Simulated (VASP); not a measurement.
# PbS2 in VASP: single point with PBEsol

Aim: the single point of PbS2 with PBEsol.

Program: VASP 6.6.1. These are calculated values, not measurements. Logs are shortened: lines on timing, memory, paths and dates and some standing lists are left out, and cuts for length are marked.

## (1) The cell of the first run

The typed cell holds 12 atoms: a = 5.685 Å, b = 5.685 Å, c = 11.371 Å, α = 115.49°, β = 115.54°, γ = 97.95°.

## (2) Single point, PBEsol

Contents of INCAR:

```
ALGO = Normal
EDIFF = 1E-6
ENCUT = 520
GGA = PS
ISIF = 2
ISMEAR = -1
LASPH = T
LCHARG = T
LELF = T
LREAL = F
LVHAR = T
LWAVE = F
NBANDS = 64
NELM = 100
PREC = Accurate
SIGMA = 0.05
```

Contents of KPOINTS:

```
k-points
0
Gamma
  4 4 4
```

Contents of POSCAR:

```
PbS2
1.0
   -3.0339228209      3.0317918431      3.7317640205
    3.0338922984     -3.0317532562      3.7315923338
    6.0686839547      6.0643406490     -7.4632997135
Pb S
4 8
Direct
    0.7560220557      0.7559648280      0.0001171076
    0.2453805832      0.2454389765      0.0001659028
    0.7560106359      0.7560450514      0.5001730224
    0.2453869187      0.2453315257      0.5001113766
    0.1329405247      0.6105302652      0.3711770052
    0.8685885226      0.3910512604      0.1292510564
    0.6106416364      0.8686318833      0.2390293587
    0.3910131693      0.1328312595      0.2613642721
    0.1328764419      0.6103301020      0.8710486880
    0.8684327709      0.3909313403      0.6291338852
    0.6104930474      0.8684521747      0.7389192687
    0.3908549984      0.1326441517      0.7612369201
```

Potentials or basis: VASP PAW PBE potentials, release 64 (Pb_d, S).

Command:

```console
$ cat potpaw_PBE.64/Pb_d/POTCAR potpaw_PBE.64/S/POTCAR > POTCAR
$ mpirun -np 1 vasp_std > vasp.out
```

OUTCAR:

```text
EDIFF = 1E-6
   ENCUT = 520
   GGA = PS
   ISIF = 2
   ISMEAR = -1
   LASPH = T
   LREAL = F
   NELM = 100
   PREC = Accurate

 ion  position               nearest neighbor table
   1  0.756  0.756  0.000-   6 3.01   9 3.01   7 3.01  12 3.01  11 3.09   8 3.10   9 3.10   6 3.10
                             2 3.65   2 3.81
   2  0.245  0.245  0.000-   9 3.01   6 3.01   7 3.01  12 3.01  11 3.09   8 3.10   6 3.10   9 3.10
                             1 3.65   1 3.81
   3  0.756  0.756  0.500-  10 3.01   5 3.01  11 3.01   8 3.01  12 3.09   7 3.09  10 3.10   5 3.10
                             4 3.65   4 3.81
   4  0.245  0.245  0.500-  10 3.01   5 3.01   8 3.01  11 3.01   7 3.09  12 3.09   5 3.10  10 3.10
                             3 3.65   3 3.81
   5  0.133  0.611  0.371-   6 2.08   3 3.01   4 3.01   4 3.10   3 3.10
   6  0.869  0.391  0.129-   5 2.08   1 3.01   2 3.01   2 3.10   1 3.10
   7  0.611  0.869  0.239-   8 2.08   2 3.01   1 3.01   4 3.09   3 3.09
   8  0.391  0.133  0.261-   7 2.08   4 3.01   3 3.01   2 3.10   1 3.10
   9  0.133  0.610  0.871-  10 2.08   2 3.01   1 3.01   1 3.10   2 3.10
  10  0.868  0.391  0.629-   9 2.08   4 3.01   3 3.01   3 3.10   4 3.10
  11  0.610  0.868  0.739-  12 2.08   3 3.01   4 3.01   1 3.09   2 3.09
  12  0.391  0.133  0.761-  11 2.08   1 3.01   2 3.01   3 3.09   4 3.09

  LATTYP: Found a base centered monoclinic cell.
 ALAT       =    19.1888842745
 B/A-ratio  =     0.3889416522
 C/A-ratio  =     0.4471000026
 COS(beta)  =    -0.8945148361

  Lattice vectors:

 A1 = (  -9.1025457306,  -3.0326259797,  -3.7316489746)
 A2 = (  -9.1025762531,  -3.0325873928,   3.7317073797)
 A3 = (   6.0686534322,   6.0643792359,   0.0000566408)

Analysis of symmetry for initial positions (statically):
=====================================================================
 Subroutine PRICEL returns:
 Original cell was already a primitive cell.

 Routine SETGRP: Setting up the symmetry group for a
 base centered monoclinic supercell.

 Subroutine GETGRP returns: Found  1 space group operations
 (whereof  1 operations were pure point group operations)
 out of a pool of  4 trial point group operations.

The static configuration has the point symmetry C_1 .

Analysis of symmetry for dynamics (positions and initial velocities):
=====================================================================
 Subroutine PRICEL returns:
 Original cell was already a primitive cell.

 Routine SETGRP: Setting up the symmetry group for a
 base centered monoclinic supercell.

 Subroutine GETGRP returns: Found  1 space group operations
 (whereof  1 operations were pure point group operations)
 out of a pool of  4 trial point group operations.

The dynamic configuration has the point symmetry C_1 .

 Subroutine INISYM returns: Found  1 space group operations
 (whereof  1 operations are pure point group operations),
 and found     1 'primitive' translations

----------------------------------------------------------------------------------------

                                     Primitive cell

  volume of cell :     274.6332

  direct lattice vectors                    reciprocal lattice vectors
    -3.033922821  3.031791843  3.731764021    -0.000010064  0.164906159  0.133987122
     3.033892298 -3.031753256  3.731592334     0.164793854 -0.000013914  0.133988648
     6.068683955  6.064340649 -7.463299713     0.082390625  0.082448645 -0.000000089

  length of vectors
     5.685289102  5.685139544 11.371279394     0.212477270  0.212391084  0.116558973

  position of ions in fractional coordinates (direct lattice)
     0.756022056  0.755964828  0.000117108
     0.245380583  0.245438976  0.000165903
     0.756010636  0.756045051  0.500173022
     0.245386919  0.245331526  0.500111377
     0.132940525  0.610530265  0.371177005
     0.868588523  0.391051260  0.129251056
     0.610641636  0.868631883  0.239029359
     0.391013169  0.132831260  0.261364272
     0.132876442  0.610330102  0.871048688
     0.868432771  0.390931340  0.629133885
     0.610493047  0.868452175  0.738919269
     0.390854998  0.132644152  0.761236920

  ion indices of the primitive-cell ions
   primitive index   ion index
                 1           1
                 2           2
                 3           3
                 4           4
                 5           5
                 6           6
                 7           7
                 8           8
                 9           9
                10          10
                11          11
                12          12

----------------------------------------------------------------------------------------

 KPOINTS: k-points

Automatic generation of k-mesh.
 Grid dimensions read from file:
 generate k-points for:    4    4    4

 Generating k-lattice:

  Cartesian coordinates                     Fractional coordinates (reciprocal lattice)
    -0.000002516  0.041226540  0.033496780     0.250000000  0.000000000 -0.000000000
     0.041198463 -0.000003478  0.033497162    -0.000000000  0.250000000  0.000000000
     0.020597656  0.020612161 -0.000000022    -0.000000000 -0.000000000  0.250000000

  Length of vectors
     0.053119317  0.053097771  0.029139743

  Shift w.r.t. Gamma in fractional coordinates (k-lattice)
     0.000000000  0.000000000  0.000000000

 Subroutine IBZKPT returns following result:
 ===========================================

 Found     36 irreducible k-points:

 Following reciprocal coordinates:
            Coordinates               Weight
  0.000000  0.000000  0.000000      1.000000
  0.250000  0.000000 -0.000000      2.000000
  0.500000  0.000000 -0.000000      1.000000
  0.000000  0.250000  0.000000      2.000000
  0.250000  0.250000  0.000000      2.000000
  0.500000  0.250000 -0.000000      2.000000
[... 16 lines left out ...]
 -0.000000 -0.250000  0.250000      2.000000
  0.250000 -0.250000  0.250000      2.000000
 [... further k-points ...]
   k-points           NKPTS =     36   k-points in BZ     NKDIM =     36   number of bands    NBANDS=     64
   number of dos      NEDOS =    301   number of ions     NIONS =     12
   total plane-waves  NPLWV = 158760
   dimension x,y,z NGX =    42 NGY =   42 NGZ =   90
   dimension x,y,z NGXF=    84 NGYF=   84 NGZF=  180
   ions per type =               4   8
   NGX,Y,Z   is equivalent  to a cutoff of  12.28, 12.28, 13.16 a.u.
   NGXF,Y,Z  is equivalent  to a cutoff of  24.56, 24.56, 26.32 a.u.
 SYSTEM =  unknown system
   PREC   = accura    normal or accurate (medium, high low for compatibility)
   ISTART =      0    job   : 0-new  1-cont  2-samecut
   ICHARG =      2    charge: 1-file 2-atom 10-const
   ISPIN  =      1    spin polarized calculation?
   LNONCOLLINEAR =      F non collinear calculations
   LSORBIT =      F    spin-orbit coupling
   LASPH  =      T    aspherical Exc in radial PAW
   ENCUT  =  520.0 eV  38.22 Ry    6.18 a.u.  10.57 10.57 21.14*2*pi/ulx,y,z
   NELM   =    100;   NELMIN=  2; NELMDL= -5     # of ELM steps
   EDIFF  = 0.1E-05   stopping-criterion for ELM
   LREAL  =      F    real-space projection
   EDIFFG = 0.1E-04   stopping-criterion for IOM
   NSW    =      0    number of steps for IOM
   IBRION =     -1    ionic relax: 0-MD 1-quasi-New 2-CG
   NFREE  =      0    steps in history (QN), initial steepest desc. (CG)
   ISIF   =      2    stress and relaxation
   ISYM   =      2    0-nonsym 1-usesym 2-fastsym
   POTIM  = 0.5000    time-step for ionic-motion
   TEBEG  =    0.0;   TEEND  =   0.0 temperature during run
   PSTRESS=    0.0 pullay stress
   NELECT =     104.0000    total number of electrons
   NUPDOWN=      -1.0000    fix difference up-down
   EMIN   =  10.00;   EMAX   =-10.00  energy-range for DOS
   EFERMI =   0.00;   METHOD = LEGACY
   ISMEAR =    -1;   SIGMA  =   0.05  broadening in eV -4-tet -1-fermi 0-gaus
   EFERMI_NEDOS =   21; number of points for ismear=-14 and -15
   IALGO  =     38    algorithm
   IMIX   =      4    mixing-type and parameters
     AMIX     =   0.40;   BMIX     =  1.00
     AMIX_MAG =   1.60;   BMIX_MAG =  1.00
  volume/ion in A,a.u.               =      22.89       154.44
  Fermi-wavevector in a.u.,A,eV,Ry     =   1.184409  2.238208 19.086581  1.402824
  Thomas-Fermi vector in A             =   2.320624
   LORBIT       =      0    0 simple, 1 ext, 2 COOP (PROOUT), +10 PAW based schemes
   GGA     = PS    functional components
   LHFCALC =     F    Hartree Fock is set to
   AEXX    =    0.0000 exact exchange contribution
   IVDW    =     0    specifies the selected vdW correction
   LEPSILON=     F    determine dielectric tensor
   LRPA    =     F    only Hartree local field effects (RPA)
 non-spin polarized calculation
  energy-cutoff  :      520.00
  volume of cell :      274.63
 maximum number of plane-waves:      7438
   NGX = 21   NGY = 21   NGZ = 43

 number of electron     104.0000004 magnetization

 Free energy of the ion-electron system (eV)
  ---------------------------------------------------
  ext. energy  EPLUGINS =         0.00000000
  ---------------------------------------------------
  free energy    TOTEN  =       -55.00839959 eV

  energy without entropy =      -55.00436556  energy(sigma->0) =      -55.00638258

 E-fermi :   6.3024     XC(G=0): -10.1376

 val. band max:        6.0956557631   @ k =   0.5000   0.5000   0.2500
 cond. band min:       6.3551889021   @ k =   0.5000   0.5000   0.5000
 fundamental gap:      0.2595331390
 Fermi energy:         6.3023728208

 k-point     1 :       0.0000    0.0000    0.0000
  band No.  band energies     occupation
      1     -10.9027      2.00000
      2     -10.8480      2.00000
      3     -10.8395      2.00000
      4     -10.8375      2.00000
      5     -10.8369      2.00000
      6     -10.7868      2.00000
[... 1597 lines left out ...]
     63       9.4777      0.00000
     64       9.5900      0.00000

 [... further k-points ...]

------------------------ aborting loop because EDIFF is reached ----------------------------------------

  FORCE on cell =-STRESS in cart. coord.  units (eV):
  Direction    XX          YY          ZZ          XY          YZ          ZX
  --------------------------------------------------------------------------------------
  -------------------------------------------------------------------------------------
  Total       -0.3704076     -0.3731353     -0.0803618      0.0012715     -0.0016781      0.0002058
  in kB       -2.1609139     -2.1768271     -0.4688212      0.0074178     -0.0097897      0.0012004
  external PRESSURE =      -1.6021874 kB  Pullay stress =       0.0000000 kB

 VOLUME and BASIS-vectors are now :
 -----------------------------------------------------------------------------
  energy-cutoff  :      520.00
  volume of cell :      274.63
      direct lattice vectors                 reciprocal lattice vectors
    -3.033922821  3.031791843  3.731764021    -0.000010064  0.164906159  0.133987122
     3.033892298 -3.031753256  3.731592334     0.164793854 -0.000013914  0.133988648
     6.068683955  6.064340649 -7.463299713     0.082390625  0.082448645 -0.000000089

 POSITION                                       TOTAL-FORCE (eV/Angst)
 -----------------------------------------------------------------------------------
      0.00051      0.00091      5.64137        -0.000159     -0.000069      0.002379
      0.00118      0.00084      1.83034        -0.000782      0.000617     -0.002424
      3.03547      3.03314      1.90956        -0.000668      0.000010      0.003644
      3.03484      3.03302     -1.90128         0.000527      0.000280     -0.003675
      3.70151      0.80301      0.00415        -0.049064     -0.067662      0.000069
     -0.66444      2.23163      3.73597         0.045321      0.065981     -0.000373
      2.23329      0.66742      3.73620         0.065813     -0.048985     -0.000921
      0.80283      2.36776      0.00420        -0.068190      0.044535      0.000303
      6.73466      3.83482     -3.72753        -0.045121     -0.065857      0.000259
      2.36930      5.26298      0.00417         0.046634      0.068627      0.000107
      5.26687      3.69901      0.00415         0.069594     -0.045350     -0.000206
      3.83631      5.39925     -3.72779        -0.063903      0.047873      0.000837
 -----------------------------------------------------------------------------------
    total drift:                               -0.000039     -0.000069     -0.000057

  FREE ENERGIE OF THE ION-ELECTRON SYSTEM (eV)
  ---------------------------------------------------
  free  energy   TOTEN  =       -55.0083995944 eV

  energy  without entropy=      -55.0043655644  energy(sigma->0) =      -55.00638258
```

Run time: 6 min. Hardware: 1 thread of Intel Xeon 6975P-C (Granite Rapids), shared host; peak memory 0.68 GiB.

What came out:

```
Free energy            : -55.0084 eV
Pressure               : -0.2 GPa
Largest force          : 0.084 eV/Å
Band gap on the k mesh : zero (bands 52 and 53 overlap by 0.16 eV)
```

Forces on the atoms (eV/Å):
```
Pb   0.000  0.000  0.002
Pb  -0.001  0.001 -0.002
Pb  -0.001  0.000  0.004
Pb   0.001  0.000 -0.004
S   -0.049 -0.068  0.000
S    0.045  0.066  0.000
S    0.066 -0.049 -0.001
S   -0.068  0.045  0.000
S   -0.045 -0.066  0.000
S    0.047  0.069  0.000
S    0.070 -0.045  0.000
S   -0.064  0.048  0.001
```

Stress tensor (GPa, compression positive):
```
-0.22  0.00  0.00
 0.00 -0.22  0.00
 0.00  0.00 -0.05
```

Caveat: semilocal functionals underestimate gaps, so a narrow gap can read as zero; the PAW data sets were made with another functional, which shifts forces and pressure a little; spin-orbit coupling is left out, which moves the levels of the heavy elements.
